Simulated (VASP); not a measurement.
# Ge (Cmme) in VASP: further runs, part 2 of 2

VASP 6.6.1. The steps go on from the part before.

## Step 3: Single point, PBE

This run uses another cell than the first one, of 24.47 Å³/atom.

INCAR reads:

```
PREC = Accurate
ENCUT = 520
EDIFF = 1E-7
ISMEAR = 0
SIGMA = 0.1
LREAL = False
LASPH = True
NELM = 80
ALGO = Normal
ISIF = 2
LWAVE = False
LCHARG = False
GGA = PE
NBANDS = 81
```

KPOINTS reads:

```
Automatic mesh
0
Gamma
  4 4 2
```

POSCAR reads:

```
Ge
1.0
    2.0557212519     -4.8071286102      0.0000000000
    2.0557212519      4.8071286102      0.0000000000
    0.0000000000      0.0000000000     12.3788022625
Ge
10
Direct
    0.7500000000      0.2500000000      0.0549432617
    0.2500000000      0.7500000000      0.9450567383
    0.0728706739      0.9271293261      0.7961818542
    0.9271293261      0.0728706739      0.2038181458
    0.4271293261      0.5728706739      0.7961818542
    0.5728706739      0.4271293261      0.2038181458
    0.6015858575      0.3984141425      0.4159512791
    0.3984141425      0.6015858575      0.5840487209
    0.8984141425      0.1015858575      0.4159512791
    0.1015858575      0.8984141425      0.5840487209
```

Potentials or basis: VASP PAW PBE potentials, release 64 (Ge_d).

On the command line:

```console
$ cat potpaw_PBE.64/Ge_d/POTCAR > POTCAR
$ mpirun -np 1 vasp_std > vasp.out
```

OUTCAR:

```text
PREC = Accurate
   ENCUT = 520
   EDIFF = 1E-7
   ISMEAR = 0
   LREAL = False
   LASPH = True
   NELM = 80
   ISIF = 2
   GGA = PE

 ion  position               nearest neighbor table
   1  0.750  0.250  0.055-   2 2.47   2 2.47   6 2.51   4 2.51
   2  0.250  0.750  0.945-   1 2.47   1 2.47   5 2.51   3 2.51
   3  0.073  0.927  0.796-   5 2.49   5 2.49   2 2.51  10 2.64
   4  0.927  0.073  0.204-   6 2.49   6 2.49   1 2.51   9 2.64
   5  0.427  0.573  0.796-   3 2.49   3 2.49   2 2.51   8 2.64
[... 1388 lines left out ...]
  Total       -0.2591861     -0.0396968      0.2518423      0.0000000      0.0000000      0.0000000
  in kB       -1.6973200     -0.2599609      1.6492279      0.0000000      0.0000000      0.0000000
  external PRESSURE =      -0.1026843 kB  Pullay stress =       0.0000000 kB

 VOLUME and BASIS-vectors are now :
 -----------------------------------------------------------------------------
  energy-cutoff  :      520.00
  volume of cell :      244.66
      direct lattice vectors                 reciprocal lattice vectors
     2.055721252 -4.807128610  0.000000000     0.243223637 -0.104012195  0.000000000
     2.055721252  4.807128610  0.000000000     0.243223637  0.104012195  0.000000000
     0.000000000  0.000000000 12.378802263     0.000000000  0.000000000  0.080783260

 POSITION                                       TOTAL-FORCE (eV/Angst)
 -----------------------------------------------------------------------------------
      2.05572     -2.40356      0.68013        -0.000000      0.000000      0.009941
      2.05572      2.40356     11.69867         0.000000      0.000000     -0.009941
      2.05572      4.10653      9.85578        -0.000000     -0.013649     -0.002143
      2.05572     -4.10653      2.52302        -0.000000      0.013649      0.002143
      2.05572      0.70060      9.85578        -0.000000      0.013649     -0.002143
      2.05572     -0.70060      2.52302        -0.000000     -0.013649      0.002143
      2.05572     -0.97667      5.14898        -0.000000      0.021916     -0.007318
      2.05572      0.97667      7.22982        -0.000000     -0.021916      0.007318
      2.05572     -3.83046      5.14898        -0.000000     -0.021916     -0.007318
      2.05572      3.83046      7.22982        -0.000000      0.021916      0.007318
 -----------------------------------------------------------------------------------
    total drift:                               -0.000000     -0.000000      0.000000

  FREE ENERGIE OF THE ION-ELECTRON SYSTEM (eV)
  ---------------------------------------------------
  free  energy   TOTEN  =       -42.1303502496 eV

  energy  without entropy=      -42.1135628660  energy(sigma->0) =      -42.12195656
```

OSZICAR:

```text
N       E                     dE             d eps       ncg     rms          rms(c)
DAV:   1     0.187521956163E+04    0.18752E+04   -0.64033E+04  2724   0.468E+03
DAV:   2     0.349436271045E+03   -0.15258E+04   -0.14861E+04  2268   0.121E+03
DAV:   3     0.145859440773E+01   -0.34798E+03   -0.33644E+03  2332   0.286E+02
DAV:   4    -0.405683094038E+02   -0.42027E+02   -0.40450E+02  2637   0.101E+02
DAV:   5    -0.424433914543E+02   -0.18751E+01   -0.18561E+01  2512   0.231E+01    0.564E+00
DAV:   6    -0.422147895643E+02    0.22860E+00   -0.77404E-01  3352   0.106E+01    0.315E+00
DAV:   7    -0.421230283856E+02    0.91761E-01   -0.48562E-01  2480   0.412E+00    0.752E-01
DAV:   8    -0.421268800308E+02   -0.38516E-02   -0.79597E-02  2592   0.315E+00    0.329E-01
DAV:   9    -0.421288206556E+02   -0.19406E-02   -0.18949E-02  2568   0.192E+00    0.146E-01
DAV:  10    -0.421299976872E+02   -0.11770E-02   -0.43649E-03  2511   0.745E-01    0.689E-02
DAV:  11    -0.421302232702E+02   -0.22558E-03   -0.93037E-04  2560   0.613E-01    0.302E-02
DAV:  12    -0.421303153199E+02   -0.92050E-04   -0.31968E-04  2478   0.319E-01    0.980E-03
DAV:  13    -0.421303439390E+02   -0.28619E-04   -0.13917E-04  3000   0.884E-02    0.558E-03
DAV:  14    -0.421303495751E+02   -0.56361E-05   -0.20357E-05  2430   0.776E-02    0.196E-03
DAV:  15    -0.421303500813E+02   -0.50619E-06   -0.41155E-06  2760   0.381E-02    0.115E-03
DAV:  16    -0.421303502261E+02   -0.14477E-06   -0.17152E-06  2551   0.108E-02    0.465E-04
DAV:  17    -0.421303502496E+02   -0.23541E-07   -0.25885E-07  1838   0.100E-02
   1 F= -.42130350E+02 E0= -.42121957E+02  d E =-.167874E-01
```

stdout:

```text
POSCAR found type information on POSCAR Ge
 POSCAR found :  1 types and      10 ions
 scaLAPACK will be used
 LDA part: xc-table for (Slater+PW92), standard interpolation
 POSCAR, INCAR and KPOINTS ok, starting setup
 FFT: planning ... GRIDC
 FFT: planning ... GRID_SOFT
 FFT: planning ... GRID
 WAVECAR not read
 entering main loop
```

Run time: 9.5 min. Hardware: 1 thread of Intel Xeon Platinum 8259CL at 2.50GHz (Skylake/Cascade Lake), shared host; peak memory 0.47 GiB.

Results:

| Quantity | Value |
| --- | --- |
| Free energy | -42.1304 eV |
| Pressure | 0.0 GPa |
| Largest force | 0.023 eV/Å |
| Band gap on the k mesh | zero (bands 70 and 71 overlap by 1.08 eV) |

Forces on the atoms (eV/Å):
```
Ge   0.000  0.000  0.010
Ge   0.000  0.000 -0.010
Ge   0.000 -0.014 -0.002
Ge   0.000  0.014  0.002
Ge   0.000  0.014 -0.002
Ge   0.000 -0.014  0.002
Ge   0.000  0.022 -0.007
Ge   0.000 -0.022  0.007
Ge   0.000 -0.022 -0.007
Ge   0.000  0.022  0.007
```

Caveat: the k points lie up to 0.42 Å⁻¹ apart, too coarse for converged energies and pressures of a metal.
